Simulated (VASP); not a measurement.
# CdAs2C (R3m) in VASP: notebook

Aim: see how the results for CdAs2C move with the level of theory and the settings. Levels: PBE, r2SCAN. Tasks: single point, relaxation of cell and atoms.

Program: VASP 6.6.1. These are calculated values, not measurements. Logs are shortened: lines on timing, memory, paths and dates and some standing lists are left out, and cuts for length are marked.

## Step 1: The cell of the first run

It takes space group R3m (No. 160, trigonal). The conventional cell has a = 3.059 Å, b = 3.059 Å, c = 28.402 Å, α = 90.00°, β = 90.00°, γ = 120.00°. Within 4.0 Å of Cd (site symmetry 3m) lie 6 Cd at 3.06 Å and 4 As at 3.25 to 3.73 Å. Within 2.6 Å of C (site symmetry 3m) lie 4 As at 1.99 to 2.00 Å. Within 2.6 Å of As (site symmetry 3m) lie 1 C at 1.99 Å. As (site symmetry 3m) has 3 C at 2.00 Å within 2.6 Å.

## Step 2: Single point, PBE

Contents of INCAR:

```
SYSTEM = CdAs2C
  PREC = Accurate
  ENCUT = 520
  EDIFF = 1E-6
  ISMEAR = -1
  SIGMA = 0.02
  LREAL = .FALSE.
  LASPH = .TRUE.
  NELM = 100
  ALGO = Normal
  ISIF = 2
  LWAVE = .FALSE.
  LCHARG = .TRUE.
  GGA = PE
  LELF = .TRUE.
  LVHAR = .TRUE.
  NBANDS = 21
```

Contents of KPOINTS:

```
Automatic mesh
0
G
  8 8 8
  0 0 0
```

Contents of POSCAR:

```
CdAs2C
1.0
    1.5292697230      0.8829242862      9.4671812250
   -1.5292697230      0.8829242862      9.4671812250
    0.0000000000     -1.7658485724      9.4671812250
Cd C As
1 1 2
Direct
    0.9740587817     -0.0259412183     -0.0259412183
    0.4932472142      0.4932472142      0.4932472142
    0.4231335851      0.4231335851      0.4231335851
    0.8595604190      0.8595604190      0.8595604190
```

Potentials or basis: VASP PAW PBE potentials, release 64 (Cd, C, As).

Launch:

```sh
cat potpaw_PBE.64/Cd/POTCAR potpaw_PBE.64/C/POTCAR potpaw_PBE.64/As/POTCAR > POTCAR
mpirun -np 1 vasp_std > vasp.out
```

OUTCAR:

```text
SYSTEM = CdAs2C
   PREC = Accurate
   ENCUT = 520
   EDIFF = 1E-6
   ISMEAR = -1
   LREAL = .FALSE.
   LASPH = .TRUE.
   NELM = 100
   ISIF = 2
   GGA = PE

 ion  position               nearest neighbor table
   1  0.974  0.974  0.974-   4 3.25
   2  0.493  0.493  0.493-   3 1.99   4 2.00   4 2.00   4 2.00
   3  0.423  0.423  0.423-   2 1.99
   4  0.860  0.860  0.860-   2 2.00   2 2.00   2 2.00   1 3.25

  LATTYP: Found a trigonal (rhomboedric) cell.
 ALAT       =     9.6304590507
 COS(alpha) =     0.9495682314

  Lattice vectors:

 A1 = (   1.5292697230,   0.8829242862,   9.4671812250)
 A2 = (  -1.5292697230,   0.8829242862,   9.4671812250)
 A3 = (   0.0000000000,  -1.7658485724,   9.4671812250)

Analysis of symmetry for initial positions (statically):
=====================================================================
 Subroutine PRICEL returns:
 Original cell was already a primitive cell.

 Routine SETGRP: Setting up the symmetry group for a
 trigonal (rhombohedral) supercell.

 Subroutine GETGRP returns: Found  6 space group operations
 (whereof  6 operations were pure point group operations)
 out of a pool of 12 trial point group operations.

The static configuration has the point symmetry C_3v.

Analysis of symmetry for dynamics (positions and initial velocities):
=====================================================================
 Subroutine PRICEL returns:
 Original cell was already a primitive cell.

 Routine SETGRP: Setting up the symmetry group for a
 trigonal (rhombohedral) supercell.

 Subroutine GETGRP returns: Found  6 space group operations
 (whereof  6 operations were pure point group operations)
 out of a pool of 12 trial point group operations.

The dynamic configuration has the point symmetry C_3v.

 Subroutine INISYM returns: Found  6 space group operations
 (whereof  6 operations are pure point group operations),
 and found     1 'primitive' translations

----------------------------------------------------------------------------------------

                                     Primitive cell

  volume of cell :      76.6972

  direct lattice vectors                    reciprocal lattice vectors
     1.529269723  0.882924286  9.467181225     0.326953442  0.188766658  0.035209354
    -1.529269723  0.882924286  9.467181225    -0.326953442  0.188766658  0.035209354
[... 85 lines left out ...]
   LSORBIT =      F    spin-orbit coupling
   LASPH  =      T    aspherical Exc in radial PAW
   ENCUT  =  520.0 eV  38.22 Ry    6.18 a.u.  17.91 17.91 17.91*2*pi/ulx,y,z
   NELM   =    100;   NELMIN=  2; NELMDL= -5     # of ELM steps
   EDIFF  = 0.1E-05   stopping-criterion for ELM
   LREAL  =      F    real-space projection
   EDIFFG = 0.1E-04   stopping-criterion for IOM
   NSW    =      0    number of steps for IOM
   IBRION =     -1    ionic relax: 0-MD 1-quasi-New 2-CG
   NFREE  =      0    steps in history (QN), initial steepest desc. (CG)
   ISIF   =      2    stress and relaxation
   ISYM   =      2    0-nonsym 1-usesym 2-fastsym
   POTIM  = 0.5000    time-step for ionic-motion
   TEBEG  =    0.0;   TEEND  =   0.0 temperature during run
   PSTRESS=    0.0 pullay stress
   NELECT =      26.0000    total number of electrons
   NUPDOWN=      -1.0000    fix difference up-down
   EMIN   =  10.00;   EMAX   =-10.00  energy-range for DOS
   EFERMI =   0.00;   METHOD = LEGACY
   ISMEAR =    -1;   SIGMA  =   0.02  broadening in eV -4-tet -1-fermi 0-gaus
   EFERMI_NEDOS =   21; number of points for ismear=-14 and -15
   IALGO  =     38    algorithm
   IMIX   =      4    mixing-type and parameters
     AMIX     =   0.40;   BMIX     =  1.00
     AMIX_MAG =   1.60;   BMIX_MAG =  1.00
  volume/ion in A,a.u.               =      19.17       129.39
  Fermi-wavevector in a.u.,A,eV,Ry     =   1.141492  2.157107 17.728438  1.303003
  Thomas-Fermi vector in A             =   2.278192
   LORBIT       =      0    0 simple, 1 ext, 2 COOP (PROOUT), +10 PAW based schemes
   GGA     = PE    functional components
   LHFCALC =     F    Hartree Fock is set to
   AEXX    =    0.0000 exact exchange contribution
   IVDW    =     0    specifies the selected vdW correction
   LEPSILON=     F    determine dielectric tensor
   LRPA    =     F    only Hartree local field effects (RPA)
 non-spin polarized calculation
  energy-cutoff  :      520.00
  volume of cell :       76.70
 maximum number of plane-waves:      2083
   NGX = 35   NGY = 35   NGZ = 35

 number of electron      26.0000001 magnetization

 Free energy of the ion-electron system (eV)
  ---------------------------------------------------
  ext. energy  EPLUGINS =         0.00000000
  ---------------------------------------------------
  free energy    TOTEN  =       -17.39567058 eV

  energy without entropy =      -17.38905601  energy(sigma->0) =      -17.39236330

 E-fermi :   4.7428     XC(G=0): -10.1052

 val. band max:        4.7364179703   @ k =  -0.1250   0.1250   0.0000
 cond. band min:       4.7454934164   @ k =   0.5000   0.1250  -0.0000
 fundamental gap:      0.0090754461
 Fermi energy:         4.7427540892

 k-point     1 :       0.0000    0.0000    0.0000
  band No.  band energies     occupation
      1     -13.0294      2.00000
      2      -8.8940      2.00000
      3      -4.9153      2.00000
      4      -4.4725      2.00000
      5      -4.4725      2.00000
      6      -4.0666      2.00000
[... 565 lines left out ...]
     20      11.9623      0.00000
     21      12.9586      0.00000

 [... further k-points ...]

------------------------ aborting loop because EDIFF is reached ----------------------------------------

  FORCE on cell =-STRESS in cart. coord.  units (eV):
  Direction    XX          YY          ZZ          XY          YZ          ZX
  --------------------------------------------------------------------------------------
  -------------------------------------------------------------------------------------
  Total        0.1839827      0.1839827      0.2593497      0.0000000      0.0000000      0.0000000
  in kB        3.8433329      3.8433329      5.4177245      0.0000000      0.0000000      0.0000000
  external PRESSURE =       4.3681301 kB  Pullay stress =       0.0000000 kB

 VOLUME and BASIS-vectors are now :
 -----------------------------------------------------------------------------
  energy-cutoff  :      520.00
  volume of cell :       76.70
      direct lattice vectors                 reciprocal lattice vectors
     1.529269723  0.882924286  9.467181225     0.326953442  0.188766658  0.035209354
    -1.529269723  0.882924286  9.467181225    -0.326953442  0.188766658  0.035209354
     0.000000000 -1.765848572  9.467181225     0.000000000 -0.377533316  0.035209354

 POSITION                                       TOTAL-FORCE (eV/Angst)
 -----------------------------------------------------------------------------------
      0.00000      0.00000     27.66477         0.000000      0.000000      0.000614
      0.00000      0.00000     14.00898         0.000000      0.000000     -0.042488
      0.00000      0.00000     12.01765         0.000000     -0.000000     -0.072879
      0.00000      0.00000     24.41284         0.000000      0.000000      0.114753
 -----------------------------------------------------------------------------------
    total drift:                               -0.000000     -0.000000     -0.000492

  FREE ENERGIE OF THE ION-ELECTRON SYSTEM (eV)
  ---------------------------------------------------
  free  energy   TOTEN  =       -17.3956705850 eV

  energy  without entropy=      -17.3890560079  energy(sigma->0) =      -17.39236330
```

OSZICAR:

```text
N       E                     dE             d eps       ncg     rms          rms(c)
DAV:   1     0.136429885900E+03    0.13643E+03   -0.11766E+04  2730   0.112E+03
DAV:   2    -0.105282159599E+02   -0.14696E+03   -0.14049E+03  3200   0.252E+02
DAV:   3    -0.187297778673E+02   -0.82016E+01   -0.81097E+01  3344   0.573E+01
DAV:   4    -0.188249570056E+02   -0.95179E-01   -0.94974E-01  3050   0.602E+00
DAV:   5    -0.188256711400E+02   -0.71413E-03   -0.71409E-03  3330   0.533E-01    0.790E+00
DAV:   6    -0.173691396002E+02    0.14565E+01   -0.49509E+00  3898   0.141E+01    0.344E+00
DAV:   7    -0.174083298085E+02   -0.39190E-01   -0.85765E-01  3095   0.464E+00    0.228E+00
DAV:   8    -0.174033321010E+02    0.49977E-02   -0.10856E-01  3154   0.187E+00    0.557E-01
DAV:   9    -0.173952741037E+02    0.80580E-02   -0.33394E-02  3233   0.965E-01    0.125E-01
DAV:  10    -0.173956229441E+02   -0.34884E-03   -0.46103E-03  3020   0.326E-01    0.713E-02
DAV:  11    -0.173956616454E+02   -0.38701E-04   -0.19062E-04  3348   0.734E-02    0.293E-02
DAV:  12    -0.173956673173E+02   -0.56719E-05   -0.35781E-05  3196   0.378E-02    0.889E-03
DAV:  13    -0.173956707737E+02   -0.34565E-05   -0.11815E-05  3235   0.200E-02    0.594E-03
DAV:  14    -0.173956705850E+02    0.18874E-06   -0.84261E-07  1975   0.574E-03
   1 F= -.17395671E+02 E0= -.17392363E+02  d E =-.661458E-02
```

stdout:

```text
POSCAR found type information on POSCAR CdC As
 POSCAR found :  3 types and       4 ions
 scaLAPACK will be used
 LDA part: xc-table for (Slater+PW92), standard interpolation
 POSCAR, INCAR and KPOINTS ok, starting setup
 FFT: planning ... GRIDC
 FFT: planning ... GRID_SOFT
 FFT: planning ... GRID
 WAVECAR not read
 entering main loop
```

Wall time 6.4 min (1 thread of Intel Xeon 6975P-C (Granite Rapids), shared host); peak memory 0.78 GiB.

What came out:

```yaml
Free_energy: -17.3957 eV
Pressure: 0.4 GPa
Largest_force: 0.115 eV/Å
Band_gap_on_the_k_mesh: zero (bands 13 and 14 overlap by 2.57 eV)
```

Forces on the atoms (eV/Å):
```
Cd   0.000  0.000  0.001
C    0.000  0.000 -0.042
As   0.000  0.000 -0.073
As   0.000  0.000  0.115
```

Stress tensor (GPa, compression positive):
```
0.38 0.00 0.00
0.00 0.38 0.00
0.00 0.00 0.54
```

## Step 3: Relaxation of cell and atoms, PBE

This run uses another cell than the first one, of 17.57 Å³/atom.

Contents of INCAR:

```
  ALGO = Normal
  EDIFF = 1E-6
  EDIFFG = -0.005
  ENCUT = 600
  GGA = PE
  IBRION = 2
  ISIF = 3
  ISMEAR = -1
  LASPH = True
  LCHARG = False
  LREAL = False
  LWAVE = False
  NELM = 100
  NSW = 80
  PREC = Accurate
  SIGMA = 0.02
```

Contents of KPOINTS:

```
k-points
0
Gamma
  8 8 8
```

Contents of POSCAR:

```
CdAs2C
1.0
    1.8381787526      1.0612729977      6.0034666667
   -1.8381787526      1.0612729977      6.0034666667
    0.0000000000     -2.1225459953      6.0034666667
Cd C As
1 1 2
Direct
    1.0000000000      0.0000000000      0.0000000000
    0.5000000000      0.5000000000      0.5000000000
    0.3750000000      0.3750000000      0.3750000000
    0.8750000000      0.8750000000      0.8750000000
```

Potentials or basis: VASP PAW PBE potentials, release 64 (Cd, C, As).

Launch:

```sh
cat potpaw_PBE.64/Cd/POTCAR potpaw_PBE.64/C/POTCAR potpaw_PBE.64/As/POTCAR > POTCAR
mpirun -np 1 vasp_std > vasp.out
```

Wall time 63 min (1 thread of Intel Xeon 6975P-C (Granite Rapids), shared host); peak memory 0.56 GiB.

It converged, with:

* Free energy: -17.3147 eV
* Relaxed volume: 18.57 Å³/atom
* Relaxed cell: a = 9.259 Å, b = 9.259 Å, c = 9.259 Å, α = 19.10°, β = 19.10°, γ = 19.10°
* Space group after relaxing (to 0.1 Å): R3m (No. 160)
* Pressure after relaxing: 0.0 GPa
* Largest force after relaxing: 0.004 eV/Å
* Band gap on the k mesh: zero (bands 13 and 14 overlap by 2.90 eV)

Forces on the atoms (eV/Å):
```
Cd   0.000  0.000  0.001
C    0.000  0.000  0.004
As   0.000  0.000 -0.003
As   0.000  0.000 -0.002
```

Final structure:
```xyz
4
Lattice="1.5362 0.8869 9.0874 -1.5362 0.8869 9.0874 0.0000 -1.7739 9.0874" Properties=species:S:1:pos:R:3 pbc="T T T"
Cd    0.0000    0.0000   26.5833
C     0.0000    0.0000   13.4519
As    0.0000    0.0000   11.4611
As    0.0000    0.0000   23.4743
```

Levels at points of the mesh, in eV from the Fermi level:
```
           k point  band 10  band 11  band 12  band 13  band 14  band 15  band 16  band 17
(0.00, 0.00, 0.00)    -4.40    -2.48    -2.48     1.73     2.71     3.53     3.53     4.75
(0.50, 0.00, 0.00)    -5.05    -4.63    -3.25    -0.77     0.42     0.60     1.57     2.45
(0.50, 0.50, 0.00)    -4.93    -4.63    -3.15    -1.35    -0.07     1.05     1.59     3.13
(0.50, 0.50, 0.50)    -2.48    -2.48    -2.33    -0.24     2.54     3.53     3.53     4.76
```

Caveat: a cell axis changed by over 15 % at a fixed basis, so the end point is rough.

## Step 4: Single point, r2SCAN

This run uses another cell than the first one, of 18.54 Å³/atom.

Contents of POSCAR:

```
CdAs2C
1.0
    1.5183411052      0.8766146458      9.2838275042
   -1.5183411052      0.8766146458      9.2838275042
    0.0000000000     -1.7532292917      9.2838275042
Cd C As
1 1 2
Direct
    0.9735878256     -0.0264121744     -0.0264121744
    0.4935819836      0.4935819836      0.4935819836
    0.4227695682      0.4227695682      0.4227695682
    0.8600606225      0.8600606225      0.8600606225
```

Contents of INCAR.step1:

```
SYSTEM = CdAs2C
  PREC = Accurate
  ENCUT = 520
  ISMEAR = -1
  SIGMA = 0.02
  LREAL = .False.
  LASPH = .True.
  NELM = 100
  NBANDS = 21
  GGA = PE
  ALGO = Normal
  EDIFF = 1E-4
  LWAVE = .True.
  LCHARG = .False.
```

Contents of INCAR.step2:

```
SYSTEM = CdAs2C
  PREC = Accurate
  ENCUT = 520
  EDIFF = 1E-6
  ISMEAR = -1
  SIGMA = 0.02
  LREAL = .False.
  LASPH = .True.
  NELM = 100
  ALGO = Normal
  ISIF = 2
  LWAVE = .False.
  LCHARG = .False.
  METAGGA = R2SCAN
  LMIXTAU = .True.
  NBANDS = 21
  ISTART = 1
```

Contents of KPOINTS:

```
regular mesh
0
Gamma
  8 8 8
  0 0 0
```

Potentials or basis: VASP PAW PBE potentials, release 64 (Cd, C, As).

Launch:

```sh
cat potpaw_PBE.64/Cd/POTCAR potpaw_PBE.64/C/POTCAR potpaw_PBE.64/As/POTCAR > POTCAR
cp INCAR.step1 INCAR
mpirun -np 1 vasp_std > vasp.out
cp INCAR.step2 INCAR
mpirun -np 1 vasp_std > vasp.out
```

OUTCAR:

```text
SYSTEM = CdAs2C
   PREC = Accurate
   ENCUT = 520
   EDIFF = 1E-6
   ISMEAR = -1
   LREAL = .False.
   LASPH = .True.
   NELM = 100
   ISIF = 2
   METAGGA = R2SCAN
   ISTART = 1

 ion  position               nearest neighbor table
   1  0.974  0.974  0.974-   4 3.16
   2  0.494  0.494  0.494-   3 1.97   4 1.98   4 1.98   4 1.98
   3  0.423  0.423  0.423-   2 1.97
   4  0.860  0.860  0.860-   2 1.98   2 1.98   2 1.98   1 3.16

  LATTYP: Found a trigonal (rhomboedric) cell.
 ALAT       =     9.4479239030
 COS(alpha) =     0.9483469558

  Lattice vectors:

 A1 = (   1.5183411052,   0.8766146458,   9.2838275042)
 A2 = (  -1.5183411052,   0.8766146458,   9.2838275042)
 A3 = (   0.0000000000,  -1.7532292917,   9.2838275042)

Analysis of symmetry for initial positions (statically):
=====================================================================
 Subroutine PRICEL returns:
 Original cell was already a primitive cell.

 Routine SETGRP: Setting up the symmetry group for a
[... 167 lines left out ...]
  free energy    TOTEN  =       -57.55120324 eV

  energy without entropy =      -57.54511347  energy(sigma->0) =      -57.54815836

 E-fermi :   5.0608     XC(G=0): -10.8128

 val. band max:        5.0596770074   @ k =  -0.2500   0.2500   0.1250
 cond. band min:       5.0636102051   @ k =  -0.2500   0.3750   0.2500
 fundamental gap:      0.0039331977
 Fermi energy:         5.0607545566

 k-point     1 :       0.0000    0.0000    0.0000
  band No.  band energies     occupation
      1     -14.0102      2.00000
      2      -9.3981      2.00000
      3      -5.2724      2.00000
      4      -4.7451      2.00000
      5      -4.7451      2.00000
      6      -4.4534      2.00000
[... 565 lines left out ...]
     20      12.7330      0.00000
     21      13.8901      0.00000

 [... further k-points ...]

------------------------ aborting loop because EDIFF is reached ----------------------------------------

  FORCE on cell =-STRESS in cart. coord.  units (eV):
  Direction    XX          YY          ZZ          XY          YZ          ZX
  --------------------------------------------------------------------------------------
  -------------------------------------------------------------------------------------
  Total        0.0871757      0.0871757      0.1196377      0.0000000     -0.0000000      0.0000000
  in kB        1.8838651      1.8838651      2.5853681      0.0000000     -0.0000000      0.0000000
  external PRESSURE =       2.1176994 kB  Pullay stress =       0.0000000 kB

 VOLUME and BASIS-vectors are now :
 -----------------------------------------------------------------------------
  energy-cutoff  :      520.00
  volume of cell :       74.14
      direct lattice vectors                 reciprocal lattice vectors
     1.518341105  0.876614646  9.283827504     0.329306767  0.190125350  0.035904731
    -1.518341105  0.876614646  9.283827504    -0.329306767  0.190125350  0.035904731
     0.000000000 -1.753229292  9.283827504     0.000000000 -0.380250701  0.035904731

 POSITION                                       TOTAL-FORCE (eV/Angst)
 -----------------------------------------------------------------------------------
      0.00000     -0.00000     27.11586         0.000000      0.000000     -0.001007
      0.00000     -0.00000     13.74699         0.000000      0.000000     -0.038762
      0.00000     -0.00000     11.77476         0.000000      0.000000     -0.028097
      0.00000     -0.00000     23.95396         0.000000     -0.000000      0.067866
 -----------------------------------------------------------------------------------
    total drift:                               -0.000000      0.000000     -0.000431

  FREE ENERGIE OF THE ION-ELECTRON SYSTEM (eV)
  ---------------------------------------------------
  free  energy   TOTEN  =       -57.5512032444 eV

  energy  without entropy=      -57.5451134748  energy(sigma->0) =      -57.54815836
```

Run time: 22 min. Hardware: 1 thread of Intel Xeon 6975P-C (Granite Rapids), shared host; peak memory 0.85 GiB.

Results:

- Free energy: -57.5512 eV
- Pressure: 0.2 GPa
- Largest force: 0.068 eV/Å
- Band gap on the k mesh: zero (bands 13 and 14 overlap by 3.00 eV)

Forces on the atoms (eV/Å):
```
Cd   0.000  0.000 -0.001
C    0.000  0.000 -0.039
As   0.000  0.000 -0.028
As   0.000  0.000  0.068
```

Caveat: the PAW data sets were made with another functional, which shifts forces and pressure a little.

## Step 5: Overview

```csv
task,level,cell,cutoff (eV),gap on the mesh (eV),pressure (GPa),largest force (eV/Å)
single point,PBE,"a = 9.630 Å, angles 18.3°, 4 atoms, atomic positions A",520,none,0.4,0.11
relaxation of cell and atoms,PBE,"relaxed from a = 6.368 Å, angles 33.6°, 4 atoms, atomic positions B",600,none,0.0,-
single point,r2SCAN,"a = 9.448 Å, angles 18.5°, 4 atoms, atomic positions C",520,none,0.2,0.07
```

Alike in all rows: potentials or basis VASP PAW PBE potentials, release 64 (Cd, C, As); no spin polarisation; k mesh 8 × 8 × 8; smearing fermi-dirac 0.02 eV.

Caveats: a cell axis changed by over 15 % at a fixed basis, so the end point is rough (at least some runs); the PAW data sets were made with another functional, which shifts forces and pressure a little (at least some runs).

Total energies depend on the potentials used, so only differences within one code and one set of settings carry meaning.
